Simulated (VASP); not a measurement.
# P (Pm-3m) in VASP: further runs

The runs below take P through single point, relaxation of shape and atoms at fixed volume, with r2SCAN, PBE+D3(BJ).

Program: VASP 6.6.1. These are calculated values, not measurements. Logs are shortened: lines on timing, memory, paths and dates and some standing lists are left out, and cuts for length are marked.

## Step 1: The cell of the first run

Symmetry: Pm-3m, No. 221, cubic system. The conventional cell has a = 2.407 Å, b = 2.407 Å, c = 2.407 Å, α = 90.00°, β = 90.00°, γ = 90.00°. P (site symmetry m-3m) has 6 P at 2.41 Å within 3.2 Å.

This isn't the form of P at room conditions, which is orthorhombic.

## Step 2: Single point, r2SCAN

Contents of POSCAR:

```
P
1.0
    2.4072602641      0.0000000000      0.0000000000
    0.0000000000      2.4072602641      0.0000000000
    0.0000000000      0.0000000000      2.4073686090
P
1
Direct
    0.0000000000      0.0000000000      0.0000000000
```

Contents of INCAR.step1:

```
PREC = Accurate
ENCUT = 520
ISMEAR = 0
SIGMA = 0.1
LREAL = False
LASPH = True
NELM = 100
NBANDS = 8
GGA = PE
ALGO = Normal
EDIFF = 1E-4
LWAVE = True
LCHARG = False
```

Contents of INCAR.step2:

```
PREC = Accurate
ENCUT = 520
EDIFF = 1E-6
ISMEAR = 0
SIGMA = 0.1
LREAL = False
LASPH = True
NELM = 100
ALGO = Normal
ISIF = 2
LWAVE = False
LCHARG = False
METAGGA = R2SCAN
LMIXTAU = True
NBANDS = 8
ISTART = 1
```

Contents of KPOINTS:

```
regular mesh
0
Gamma
  18 18 18
```

Potentials or basis: VASP PAW PBE potentials, release 64 (P).

Command:

```
$ cat potpaw_PBE.64/P/POTCAR > POTCAR
$ cp INCAR.step1 INCAR
$ mpirun -np 1 vasp_std > vasp.out
$ cp INCAR.step2 INCAR
$ mpirun -np 1 vasp_std > vasp.out
```

OUTCAR:

```text
PREC = Accurate
   ENCUT = 520
   EDIFF = 1E-6
   ISMEAR = 0
   LREAL = False
   LASPH = True
   NELM = 100
   ISIF = 2
   METAGGA = R2SCAN
   ISTART = 1

 ion  position               nearest neighbor table
   1  0.000  0.000  0.000-

  LATTYP: Found a simple tetragonal cell.
 ALAT       =     2.4072602641
 C/A-ratio  =     1.0000450076

  Lattice vectors:

 A1 = (   2.4072602641,   0.0000000000,   0.0000000000)
 A2 = (   0.0000000000,   2.4072602641,   0.0000000000)
 A3 = (   0.0000000000,   0.0000000000,   2.4073686090)

Analysis of symmetry for initial positions (statically):
=====================================================================
 Subroutine PRICEL returns:
 Original cell was already a primitive cell.

 Routine SETGRP: Setting up the symmetry group for a
 simple tetragonal supercell.

 Subroutine GETGRP returns: Found 16 space group operations
 (whereof 16 operations were pure point group operations)
 out of a pool of 16 trial point group operations.

The static configuration has the point symmetry D_4h.

Analysis of symmetry for dynamics (positions and initial velocities):
=====================================================================
 Subroutine PRICEL returns:
 Original cell was already a primitive cell.

 Routine SETGRP: Setting up the symmetry group for a
 simple tetragonal supercell.

 Subroutine GETGRP returns: Found 16 space group operations
 (whereof 16 operations were pure point group operations)
 out of a pool of 16 trial point group operations.

The dynamic configuration has the point symmetry D_4h.

 Subroutine INISYM returns: Found 16 space group operations
 (whereof 16 operations are pure point group operations),
 and found     1 'primitive' translations

----------------------------------------------------------------------------------------

                                     Primitive cell

  volume of cell :      13.9505

  direct lattice vectors                    reciprocal lattice vectors
     2.407260264  0.000000000  0.000000000     0.415410006  0.000000000  0.000000000
     0.000000000  2.407260264  0.000000000     0.000000000  0.415410006  0.000000000
     0.000000000  0.000000000  2.407368609     0.000000000  0.000000000  0.415391310

  length of vectors
     2.407260264  2.407260264  2.407368609     0.415410006  0.415410006  0.415391310

  position of ions in fractional coordinates (direct lattice)
     0.000000000  0.000000000  0.000000000

  ion indices of the primitive-cell ions
   primitive index   ion index
                 1           1

----------------------------------------------------------------------------------------

 KPOINTS: regular mesh

Automatic generation of k-mesh.
 Grid dimensions read from file:
 generate k-points for:   18   18   18

 Generating k-lattice:

  Cartesian coordinates                     Fractional coordinates (reciprocal lattice)
     0.023078334  0.000000000  0.000000000     0.055555556  0.000000000  0.000000000
     0.000000000  0.023078334  0.000000000     0.000000000  0.055555556  0.000000000
     0.000000000  0.000000000  0.023077295     0.000000000  0.000000000  0.055555556

  Length of vectors
     0.023078334  0.023078334  0.023077295

  Shift w.r.t. Gamma in fractional coordinates (k-lattice)
     0.000000000  0.000000000  0.000000000

 Subroutine IBZKPT returns following result:
 ===========================================

 Found    550 irreducible k-points:

 Following reciprocal coordinates:
            Coordinates               Weight
  0.000000  0.000000  0.000000      1.000000
  0.055556  0.000000  0.000000      4.000000
  0.111111  0.000000  0.000000      4.000000
  0.166667  0.000000  0.000000      4.000000
  0.222222  0.000000  0.000000      4.000000
  0.277778  0.000000  0.000000      4.000000
[... 16 lines left out ...]
  0.277778  0.111111  0.000000      8.000000
  0.333333  0.111111  0.000000      8.000000
 [... further k-points ...]
   k-points           NKPTS =    550   k-points in BZ     NKDIM =    550   number of bands    NBANDS=      8
   number of dos      NEDOS =    301   number of ions     NIONS =      1
   total plane-waves  NPLWV =   5832
   dimension x,y,z NGX =    18 NGY =   18 NGZ =   18
   dimension x,y,z NGXF=    36 NGYF=   36 NGZF=   36
   ions per type =               1
   NGX,Y,Z   is equivalent  to a cutoff of  12.43, 12.43, 12.43 a.u.
   NGXF,Y,Z  is equivalent  to a cutoff of  24.86, 24.86, 24.86 a.u.
 SYSTEM =  unknown system
   PREC   = accura    normal or accurate (medium, high low for compatibility)
   ISTART =      1    job   : 0-new  1-cont  2-samecut
   ICHARG =      0    charge: 1-file 2-atom 10-const
   ISPIN  =      1    spin polarized calculation?
   LNONCOLLINEAR =      F non collinear calculations
   LSORBIT =      F    spin-orbit coupling
   LASPH  =      T    aspherical Exc in radial PAW
   ENCUT  =  520.0 eV  38.22 Ry    6.18 a.u.   4.48  4.48  4.48*2*pi/ulx,y,z
   NELM   =    100;   NELMIN=  2; NELMDL=  0     # of ELM steps
   EDIFF  = 0.1E-05   stopping-criterion for ELM
   LREAL  =      F    real-space projection
   EDIFFG = 0.1E-04   stopping-criterion for IOM
   NSW    =      0    number of steps for IOM
   IBRION =     -1    ionic relax: 0-MD 1-quasi-New 2-CG
   NFREE  =      0    steps in history (QN), initial steepest desc. (CG)
   ISIF   =      2    stress and relaxation
   ISYM   =      2    0-nonsym 1-usesym 2-fastsym
   POTIM  = 0.5000    time-step for ionic-motion
   TEBEG  =    0.0;   TEEND  =   0.0 temperature during run
   PSTRESS=    0.0 pullay stress
   NELECT =       5.0000    total number of electrons
   NUPDOWN=      -1.0000    fix difference up-down
   EMIN   =  10.00;   EMAX   =-10.00  energy-range for DOS
   EFERMI =   0.00;   METHOD = LEGACY
   ISMEAR =     0;   SIGMA  =   0.10  broadening in eV -4-tet -1-fermi 0-gaus
   EFERMI_NEDOS =   21; number of points for ismear=-14 and -15
   IALGO  =     38    algorithm
   IMIX   =      4    mixing-type and parameters
     AMIX     =   0.40;   BMIX     =  1.00
     AMIX_MAG =   1.60;   BMIX_MAG =  1.00
  volume/ion in A,a.u.               =      13.95        94.14
  Fermi-wavevector in a.u.,A,eV,Ry     =   1.162881  2.197526 18.399052  1.352292
  Thomas-Fermi vector in A             =   2.299437
   LORBIT       =      0    0 simple, 1 ext, 2 COOP (PROOUT), +10 PAW based schemes
   METAGGA = R2SCAN    functional components
   LHFCALC =     F    Hartree Fock is set to
   AEXX    =    0.0000 exact exchange contribution
   IVDW    =     0    specifies the selected vdW correction
   LEPSILON=     F    determine dielectric tensor
   LRPA    =     F    only Hartree local field effects (RPA)
 non-spin polarized calculation
 Gauss-broadening in eV      SIGMA  =   0.10
  energy-cutoff  :      520.00
  volume of cell :       13.95
 maximum number of plane-waves:       389
 NGX is ok and might be reduce to    18

 number of electron       4.9999998 magnetization

 Free energy of the ion-electron system (eV)
  ---------------------------------------------------
  ext. energy  EPLUGINS =         0.00000000
  ---------------------------------------------------
  free energy    TOTEN  =        -8.80345462 eV

  energy without entropy =       -8.80122828  energy(sigma->0) =       -8.80234145

 E-fermi :  10.1344     XC(G=0): -12.0745

 val. band max:       10.1181509783   @ k =   0.5000   0.2778   0.2778
 cond. band min:      10.1892738386   @ k =   0.2778   0.2222   0.4444
 fundamental gap:      0.0711228603
 Fermi energy:        10.1343690991

 k-point     1 :       0.0000    0.0000    0.0000
  band No.  band energies     occupation
      1      -7.5661      2.00000
      2      15.8045      0.00000
      3      15.8066      0.00000
      4      15.8066      0.00000
      5      17.3233      0.00000
      6      17.3238      0.00000
      7      26.3791      0.00000
      8      36.7276      0.00000

 k-point     2 :       0.0556    0.0000    0.0000
  band No.  band energies     occupation
      1      -7.4895      2.00000
      2      14.2047      0.00000
      3      15.8662      0.00000
      4      15.8683      0.00000
      5      17.3838      0.00000
      6      18.8492      0.00000
      7      26.6239      0.00000
      8      36.1181      0.00000

 k-point     3 :       0.1111    0.0000    0.0000
  band No.  band energies     occupation
      1      -7.2603      2.00000
      2      12.0447      0.00000
      3      16.0497      0.00000
      4      16.0518      0.00000
      5      17.5622      0.00000
      6      20.7345      0.00000
      7      27.3899      0.00000
      8      34.6818      0.00000

 k-point     4 :       0.1667    0.0000    0.0000
  band No.  band energies     occupation
      1      -6.8805      2.00000
      2       9.9091      1.99856
      3      16.3509      0.00000
      4      16.3530      0.00000
      5      17.8507      0.00000
      6      22.3269      0.00000
      7      28.6952      0.00000
      8      32.9453      0.00000

 k-point     5 :       0.2222    0.0000    0.0000
  band No.  band energies     occupation
      1      -6.3545      2.00000
      2       7.8617      2.00000
      3      16.7608      0.00000
      4      16.7629      0.00000
      5      18.2341      0.00000
      6      23.6117      0.00000
      7      30.3509      0.00000
      8      31.1777      0.00000
[... 177 lines left out ...]
 k-point    22 :       0.2222    0.1111    0.0000
  band No.  band energies     occupation
      1      -6.0495      2.00000
      2       8.0873      2.00000
      3      13.2730      0.00000
      4      17.0030      0.00000
      5      20.5316      0.00000
      6      25.2696      0.00000
      7      28.1271      0.00000
      8      31.4517      0.00000

 k-point    23 :       0.2778    0.1111    0.0000
  band No.  band energies     occupation
      1      -5.3856      2.00000
      2       6.1873      2.00000
      3      13.7786      0.00000
      4      17.5030      0.00000
      5      21.0428      0.00000
      6      25.6324      0.00000
      7      27.4352      0.00000
      8      29.7266      0.00000

 k-point    24 :       0.3333    0.1111    0.0000
  band No.  band energies     occupation
      1      -4.6003      2.00000
      2       4.4229      2.00000
      3      14.3589      0.00000
      4      18.0628      0.00000
      5      21.5641      0.00000
      6      24.6534      0.00000
      7      27.9539      0.00000
      8      28.2323      0.00000

 [... further k-points ...]

------------------------ aborting loop because EDIFF is reached ----------------------------------------

  FORCE on cell =-STRESS in cart. coord.  units (eV):
  Direction    XX          YY          ZZ          XY          YZ          ZX
  --------------------------------------------------------------------------------------
  -------------------------------------------------------------------------------------
  Total        0.3587244      0.3587244      0.3584191      0.0000000     -0.0000000      0.0000000
  in kB       41.1986282     41.1986282     41.1635764      0.0000000     -0.0000000      0.0000000
  external PRESSURE =      41.1869443 kB  Pullay stress =       0.0000000 kB

 VOLUME and BASIS-vectors are now :
 -----------------------------------------------------------------------------
  energy-cutoff  :      520.00
  volume of cell :       13.95
      direct lattice vectors                 reciprocal lattice vectors
     2.407260264  0.000000000  0.000000000     0.415410006  0.000000000  0.000000000
     0.000000000  2.407260264  0.000000000     0.000000000  0.415410006  0.000000000
     0.000000000  0.000000000  2.407368609     0.000000000  0.000000000  0.415391310

 POSITION                                       TOTAL-FORCE (eV/Angst)
 -----------------------------------------------------------------------------------
      0.00000      0.00000      0.00000         0.000000      0.000000      0.000000
 -----------------------------------------------------------------------------------
    total drift:                               -0.000000      0.000000      0.000000

  FREE ENERGIE OF THE ION-ELECTRON SYSTEM (eV)
  ---------------------------------------------------
  free  energy   TOTEN  =        -8.8034546229 eV

  energy  without entropy=       -8.8012282791  energy(sigma->0) =       -8.80234145
```

Run time: 91 s. Hardware: 1 thread of Intel Xeon Platinum 8259CL at 2.50GHz (Skylake/Cascade Lake), shared host; peak memory 0.15 GiB.

What came out:

```yaml
Free_energy: -8.8035 eV
Pressure: 4.1 GPa
Band_gap_on_the_k_mesh: zero (an odd number of electrons rules out a gap without spin polarisation)
```

Caveat: the cell stands under pressure; the PAW data sets were made with another functional, which shifts forces and pressure a little; an odd number of electrons without spin polarisation forces a metal; a magnetic or distorted state may lie lower.

[end of part 1 of 2]

The gap in the log of VASP goes by the Fermi energy; the results here count the filled bands.